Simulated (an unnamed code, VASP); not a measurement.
Two plane-wave programs on ZrS2

```xyz
3
Lattice="3.6914 0.0000 0.0000 -1.8457 3.1968 0.0000 0.0000 0.0000 6.0411" Properties=species:S:1:pos:R:3 pbc="T T T"
Zr    0.0000    0.0000    0.0000
S     0.0000    2.1312    1.4372
S     1.8457    1.0656    4.6038
```

Alike in both runs: task single point; functional PBE; k mesh 8 × 8 × 5; occupations gaussian, width 0.011 eV; no spin polarisation.

|  | VASP | unnamed code |
| --- | --- | --- |
| version | VASP 6.6.1 | unnamed code |
| potentials or method | VASP PAW PBE potentials, release 64 (Zr_sv, S) | unnamed-code PAW |
| plane-wave cutoff (eV) | 500 | 420 |
| valence electrons in the cell | 24 | 24 |

|  | VASP | unnamed code | unnamed code less VASP |
| --- | --- | --- | --- |
| gap on the k mesh at the Fermi level (eV) | 1.06 | 1.05 | -0.003 |
| least direct gap on the mesh (eV) | 1.64 | 1.64 | -0.007 |
| pressure (GPa) | 0.5 | 0.5 | +0.03 |
| traceless stress, the component that is largest in VASP (GPa) | 0.74 | 0.71 | -0.030 |
| rms of the force components (eV/Å) | 0.024 | 0.021 | -0.0033 |

Atom by atom the forces differ by 0.003 eV/Å (rms over components).

Noted on the unnamed code's run: odd divisions of the mesh miss points on the zone boundary, where band edges often lie, so the gap on the mesh can be too wide.

How long it took:

|  | VASP | unnamed code |
| --- | --- | --- |
| wall time | not given | 4.5 s |
| run on | 1 core | 2 threads |
| processor | Intel Xeon 6975P-C | Intel Xeon at 2.5 GHz (Skylake/Cascade Lake) |
| launch command | `mpirun -np 1 vasp_std > vasp.out` | `dft run input.yaml --threads 2 --pin off --max-ram 5632MiB --backend cpu --events-out ev --progress --plain --runs-dir out` |

Each time is that of a single run on a shared host, so it is rough. A time includes anything else that the run computed. The unnamed code was a development build. These times show the scale of the cost.
